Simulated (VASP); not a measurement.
# Al3Si2I (Cmmm) in VASP: relaxation of cell and atoms with PBE

Aim: the relaxation of cell and atoms of Al3Si2I with PBE.

Program: VASP 6.6.1. These are calculated values, not measurements. Logs are shortened: lines on timing, memory, paths and dates and some standing lists are left out, and cuts for length are marked.

## (1) The cell of the first run

It takes space group Cmmm (No. 65, orthorhombic). The conventional cell has a = 5.265 Å, b = 9.868 Å, c = 5.007 Å, α = 90.00°, β = 90.00°, γ = 90.00°. Al (site symmetry m2m) has 1 I at 2.45 Å and 3 Al at 2.49 to 2.63 Å within 3.2 Å. Al (site symmetry mmm) has 2 Al at 2.49 Å and 2 Si at 2.50 Å and 2 I at 2.63 Å within 3.3 Å. Within 3.3 Å of Si (site symmetry mmm) lie 2 Al at 2.50 Å and 2 Si at 2.63 Å. Si (site symmetry mmm) has 2 I at 2.50 Å and 2 Si at 2.63 Å within 3.3 Å. I (site symmetry mmm) has 4 Al at 2.45 to 2.63 Å and 2 Si at 2.50 Å within 3.2 Å.

The cell was generated, and may not be a known phase.

## (2) Relaxation of cell and atoms, PBE

File INCAR:

```
PREC = Accurate ; ENCUT = 500
EDIFF = 1E-7 ; ISMEAR = 0
SIGMA = 0.15 ; LREAL = F
LASPH = T ; NELM = 120
ALGO = Normal ; ISIF = 3
LWAVE = F ; LCHARG = F
GGA = PE ; IBRION = 2
NSW = 36 ; EDIFFG = -0.08
GGA_COMPAT = F ; NELMIN = 4
```

File KPOINTS:

```
Automatic mesh
0
Gamma
  3 3 3
```

File POSCAR:

```
Al3Si2I
1.0
    2.6326223300     -4.9342177200      0.0000000000
    2.6326223300      4.9342177200      0.0000000000
    0.0000000000      0.0000000000      5.0067280500
Al Si I
3 2 1
Direct
    0.2478554100      0.7521445900      0.5000000000
    0.7521445900      0.2478554100      0.5000000000
    0.5000000000      0.5000000000      0.5000000000
    0.5000000000      0.5000000000      0.0000000000
    0.0000000000      0.0000000000      0.0000000000
    0.0000000000      0.0000000000      0.5000000000
```

Potentials or basis: VASP PAW PBE potentials, release 64 (Al, Si, I).

Started as:

```
$ cat potpaw_PBE.64/Al/POTCAR potpaw_PBE.64/Si/POTCAR potpaw_PBE.64/I/POTCAR > POTCAR
$ mpirun -np 1 vasp_std > vasp.out
```

OUTCAR:

```text
PREC = Accurate
   ENCUT = 500
   EDIFF = 1E-7
   ISMEAR = 0
   LREAL = F
   LASPH = T
   NELM = 120
   ISIF = 3
   GGA = PE
   IBRION = 2
   NSW = 36
   EDIFFG = -0.08
   NELMIN = 4

 ion  position               nearest neighbor table
   1  0.248  0.752  0.500-   6 2.45   3 2.49   2 2.63   2 2.63
   2  0.752  0.248  0.500-   6 2.45   3 2.49   1 2.63   1 2.63
   3  0.500  0.500  0.500-   1 2.49   2 2.49   4 2.50   4 2.50   6 2.63   6 2.63
   4  0.500  0.500  0.000-   3 2.50   3 2.50   5 2.63   5 2.63
   5  0.000  0.000  0.000-   6 2.50   6 2.50   4 2.63   4 2.63
   6  0.000  0.000  0.500-   1 2.45   2 2.45   5 2.50   5 2.50   3 2.63   3 2.63

  LATTYP: Found a base centered orthorhombic cell.
 ALAT       =     5.2652446600
 B/A-ratio  =     1.8742596170
 C/A-ratio  =     0.9509013110

  Lattice vectors:

 A1 = (   2.6326223300,  -4.9342177200,   0.0000000000)
 A2 = (   2.6326223300,   4.9342177200,   0.0000000000)
 A3 = (   0.0000000000,   0.0000000000,   5.0067280500)

Analysis of symmetry for initial positions (statically):
=====================================================================
 Subroutine PRICEL returns:
 Original cell was already a primitive cell.

 Routine SETGRP: Setting up the symmetry group for a
 base centered orthorhombic supercell.

 Subroutine GETGRP returns: Found  8 space group operations
 (whereof  8 operations were pure point group operations)
 out of a pool of  8 trial point group operations.

The static configuration has the point symmetry D_2h.

Analysis of symmetry for dynamics (positions and initial velocities):
=====================================================================
 Subroutine PRICEL returns:
 Original cell was already a primitive cell.

 Routine SETGRP: Setting up the symmetry group for a
 base centered orthorhombic supercell.

 Subroutine GETGRP returns: Found  8 space group operations
 (whereof  8 operations were pure point group operations)
 out of a pool of  8 trial point group operations.

The dynamic configuration has the point symmetry D_2h.

 Subroutine INISYM returns: Found  8 space group operations
 (whereof  8 operations are pure point group operations),
 and found     1 'primitive' translations

----------------------------------------------------------------------------------------

                                     Primitive cell

  volume of cell :     130.0741

  direct lattice vectors                    reciprocal lattice vectors
     2.632622330 -4.934217720  0.000000000     0.189924698 -0.101333186  0.000000000
     2.632622330  4.934217720  0.000000000     0.189924698  0.101333186  0.000000000
     0.000000000  0.000000000  5.006728050     0.000000000  0.000000000  0.199731240

  length of vectors
     5.592602689  5.592602689  5.006728050     0.215266823  0.215266823  0.199731240

  position of ions in fractional coordinates (direct lattice)
     0.247855410  0.752144590  0.500000000
     0.752144590  0.247855410  0.500000000
     0.500000000  0.500000000  0.500000000
     0.500000000  0.500000000  0.000000000
     0.000000000  0.000000000  0.000000000
     0.000000000  0.000000000  0.500000000

  ion indices of the primitive-cell ions
   primitive index   ion index
                 1           1
                 2           2
                 3           3
                 4           4
                 5           5
                 6           6

----------------------------------------------------------------------------------------

 KPOINTS: Automatic mesh

Automatic generation of k-mesh.
 Grid dimensions read from file:
 generate k-points for:    3    3    3

 Generating k-lattice:

  Cartesian coordinates                     Fractional coordinates (reciprocal lattice)
     0.063308233 -0.033777729  0.000000000     0.333333333 -0.000000000  0.000000000
     0.063308233  0.033777729  0.000000000    -0.000000000  0.333333333  0.000000000
     0.000000000  0.000000000  0.066577080     0.000000000  0.000000000  0.333333333

  Length of vectors
     0.071755608  0.071755608  0.066577080

  Shift w.r.t. Gamma in fractional coordinates (k-lattice)
     0.000000000  0.000000000  0.000000000

 Subroutine IBZKPT returns following result:
 ===========================================

 Found      8 irreducible k-points:

 Following reciprocal coordinates:
            Coordinates               Weight
  0.000000  0.000000  0.000000      1.000000
  0.333333 -0.000000  0.000000      4.000000
  0.333333  0.333333  0.000000      2.000000
 -0.333333  0.333333  0.000000      2.000000
  0.000000  0.000000  0.333333      2.000000
  0.333333 -0.000000  0.333333      8.000000
  0.333333  0.333333  0.333333      4.000000
 -0.333333  0.333333  0.333333      4.000000
   k-points           NKPTS =      8   k-points in BZ     NKDIM =      8   number of bands    NBANDS=     16
   number of dos      NEDOS =    301   number of ions     NIONS =      6
   total plane-waves  NPLWV =  70560
   dimension x,y,z NGX =    42 NGY =   42 NGZ =   40
   dimension x,y,z NGXF=    84 NGYF=   84 NGZF=   80
   ions per type =               3   2   1
   NGX,Y,Z   is equivalent  to a cutoff of  12.48, 12.48, 13.28 a.u.
   NGXF,Y,Z  is equivalent  to a cutoff of  24.97, 24.97, 26.56 a.u.
 SYSTEM =  unknown system
   PREC   = accura    normal or accurate (medium, high low for compatibility)
   ISTART =      0    job   : 0-new  1-cont  2-samecut
   ICHARG =      2    charge: 1-file 2-atom 10-const
   ISPIN  =      1    spin polarized calculation?
   LNONCOLLINEAR =      F non collinear calculations
   LSORBIT =      F    spin-orbit coupling
   LASPH  =      T    aspherical Exc in radial PAW
   ENCUT  =  500.0 eV  36.75 Ry    6.06 a.u.  10.20 10.20  9.13*2*pi/ulx,y,z
   NELM   =    120;   NELMIN=  4; NELMDL= -5     # of ELM steps
   EDIFF  = 0.1E-06   stopping-criterion for ELM
   LREAL  =      F    real-space projection
   EDIFFG = -.8E-01   stopping-criterion for IOM
   NSW    =     36    number of steps for IOM
   IBRION =      2    ionic relax: 0-MD 1-quasi-New 2-CG
   NFREE  =      1    steps in history (QN), initial steepest desc. (CG)
   ISIF   =      3    stress and relaxation
   ISYM   =      2    0-nonsym 1-usesym 2-fastsym
   POTIM  = 0.5000    time-step for ionic-motion
   TEBEG  =    0.0;   TEEND  =   0.0 temperature during run
   PSTRESS=    0.0 pullay stress
   NELECT =      24.0000    total number of electrons
   NUPDOWN=      -1.0000    fix difference up-down
   EMIN   =  10.00;   EMAX   =-10.00  energy-range for DOS
   EFERMI =   0.00;   METHOD = LEGACY
   ISMEAR =     0;   SIGMA  =   0.15  broadening in eV -4-tet -1-fermi 0-gaus
   EFERMI_NEDOS =   21; number of points for ismear=-14 and -15
   IALGO  =     38    algorithm
   IMIX   =      4    mixing-type and parameters
     AMIX     =   0.40;   BMIX     =  1.00
     AMIX_MAG =   1.60;   BMIX_MAG =  1.00
  volume/ion in A,a.u.               =      21.68       146.30
  Fermi-wavevector in a.u.,A,eV,Ry     =   0.931998  1.761221 11.818295  0.868620
  Thomas-Fermi vector in A             =   2.058550
   LORBIT       =      0    0 simple, 1 ext, 2 COOP (PROOUT), +10 PAW based schemes
   GGA     = PE    functional components
   LHFCALC =     F    Hartree Fock is set to
   AEXX    =    0.0000 exact exchange contribution
   IVDW    =     0    specifies the selected vdW correction
   LEPSILON=     F    determine dielectric tensor
   LRPA    =     F    only Hartree local field effects (RPA)
 conjugate gradient relaxation of ions
 non-spin polarized calculation
 Gauss-broadening in eV      SIGMA  =   0.15
  energy-cutoff  :      500.00
  volume of cell :      130.07
 maximum number of plane-waves:      3312
 NGX is ok and might be reduce to    42

--------------------------------------- Ionic step        1  -------------------------------------------

 number of electron      24.0000001 magnetization

 Free energy of the ion-electron system (eV)
  ---------------------------------------------------
  ext. energy  EPLUGINS =         0.00000000
  ---------------------------------------------------
  free energy    TOTEN  =       -17.17058107 eV

  energy without entropy =      -17.14713283  energy(sigma->0) =      -17.15885695

 E-fermi :   6.7290     XC(G=0):  -9.4129

 val. band max:        6.5949740191   @ k =  -0.3333   0.3333   0.0000
 cond. band min:       6.8474077580   @ k =   0.3333  -0.0000   0.3333
 fundamental gap:      0.2524337390
 Fermi energy:         6.7290066018

 k-point     1 :       0.0000    0.0000    0.0000
  band No.  band energies     occupation
      1     -10.3437      2.00000
      2      -2.2769      2.00000
      3      -1.4771      2.00000
      4      -1.3963      2.00000
      5      -0.9225      2.00000
      6      -0.1394      2.00000
[... 8 lines left out ...]
     15       8.5775      0.00000
     16       8.6752      0.00000
[... 244 lines left out ...]
  FREE ENERGIE OF THE ION-ELECTRON SYSTEM (eV)
  ---------------------------------------------------
  free  energy   TOTEN  =       -18.5940825549 eV

  energy  without entropy=      -18.5565169745  energy(sigma->0) =      -18.57529976

[... ionic steps 4 to 11 ...]

--------------------------------------- Ionic step       12  -------------------------------------------

 number of electron      23.9999997 magnetization

------------------------ aborting loop because EDIFF is reached ----------------------------------------

  FORCE on cell =-STRESS in cart. coord.  units (eV):
  Direction    XX          YY          ZZ          XY          YZ          ZX
  --------------------------------------------------------------------------------------
  -------------------------------------------------------------------------------------
  Total        0.3228208      0.4097935      0.0633361     -0.0000000      0.0000000      0.0000000
  in kB        2.9948234      3.8016733      0.5875723     -0.0000000      0.0000000      0.0000000
  external PRESSURE =       2.4613563 kB  Pullay stress =       0.0000000 kB
[... 65 lines left out ...]
  energy  without entropy=      -18.8402281659  energy(sigma->0) =      -18.85714826

--------------------------------------- Ionic step       14  -------------------------------------------

 number of electron      23.9999997 magnetization

 Free energy of the ion-electron system (eV)
  ---------------------------------------------------
  ext. energy  EPLUGINS =         0.00000000
  ---------------------------------------------------
  free energy    TOTEN  =       -18.87423799 eV

  energy without entropy =      -18.84028537  energy(sigma->0) =      -18.85726168

 E-fermi :   3.8605     XC(G=0):  -8.2076

 val. band max:        3.8221436811   @ k =   0.0000   0.0000   0.3333
 cond. band min:       3.9196092157   @ k =   0.3333  -0.0000   0.3333
 fundamental gap:      0.0974655346
 Fermi energy:         3.8605035397

 k-point     1 :       0.0000    0.0000    0.0000
  band No.  band energies     occupation
      1     -11.1726      2.00000
      2      -4.4222      2.00000
      3      -2.7425      2.00000
      4      -2.3344      2.00000
      5      -2.2536      2.00000
      6      -1.3708      2.00000
[... 8 lines left out ...]
     15       6.2069      0.00000
     16       6.5934      0.00000
[... 164 lines left out ...]
  FREE ENERGIE OF THE ION-ELECTRON SYSTEM (eV)
  ---------------------------------------------------
  free  energy   TOTEN  =       -18.8742379926 eV

  energy  without entropy=      -18.8402853669  energy(sigma->0) =      -18.85726168

 reached required accuracy - stopping structural energy minimisation
```

Run time: 6.4 min. Hardware: 1 thread of Intel Xeon 8481C, shared host; peak memory 0.27 GiB.

Results:

```
Free energy                           : -18.8742 eV
Relaxed volume                        : 29.00 Å³/atom
Relaxed cell                          : a = 6.746 Å, b = 6.746 Å, c = 5.245 Å, α = 90.00°, β = 90.00°, γ = 133.20°
Space group after relaxing (to 0.1 Å) : Cmmm (No. 65)
Energy gained by relaxing             : 283.9 meV/atom
Ionic steps                           : 14
Pressure after relaxing               : -0.2 GPa
Largest force after relaxing          : 0.064 eV/Å
Band gap on the k mesh                : zero (bands 12 and 13 overlap by 0.54 eV)
```

Forces on the atoms (eV/Å):
```
Al   0.000  0.064  0.000
Al   0.000 -0.064  0.000
Al   0.000  0.000  0.000
Si   0.000  0.000  0.000
Si   0.000  0.000  0.000
I    0.000  0.000  0.000
```

Stress tensor (GPa, compression positive):
```
-0.40  0.00  0.00
 0.00  0.09  0.00
 0.00  0.00 -0.17
```

The path:
```tsv
step	energy change (eV)	largest force (eV/Å)	pressure (GPa)	volume (Å³)
1	0.0000	1.8890	12.88	130.07
2	-1.4208	0.6532	-0.94	165.16
3	-1.4235	0.6660	-0.35	161.68
4	-1.4243	0.6613	-0.54	162.76
5	-1.5027	0.5495	-0.01	161.72
6	-1.5209	0.4828	0.51	160.92
7	-1.5724	0.3542	0.42	162.56
8	-1.6698	0.0107	0.40	167.43
9	-1.4319	1.2204	0.56	177.03
10	-1.6764	0.2191	0.44	169.01
11	-1.6967	0.1453	0.19	174.01
12	-1.6995	0.1592	0.25	172.70
13	-1.7035	0.0833	-0.08	173.73
14	-1.7037	0.0638	-0.16	174.00
```

Final structure:
```xyz
6
Lattice="2.6791 -6.1916 0.0000 2.6791 6.1916 0.0000 0.0000 0.0000 5.2448" Properties=species:S:1:pos:R:3 pbc="T T T"
Al    2.6791    2.6762    2.6224
Al    2.6791   -2.6762    2.6224
Al    2.6791    0.0000    2.6224
Si    2.6791    0.0000    0.0000
Si    0.0000    0.0000    0.0000
I     0.0000    0.0000    2.6224
```

Caveat: the k points lie up to 0.43 Å⁻¹ apart in the final cell, too coarse for converged energies and pressures of a metal; the volume moved by over 15 % at a fixed basis, so the end points are rough; spin-orbit coupling is left out, which moves the levels of the heavy elements; the relaxation stopped at a loose force limit of 0.08 eV/Å, so its end isn't a converged minimum.

The gap in the log of VASP goes by the Fermi energy; the results here count the filled bands.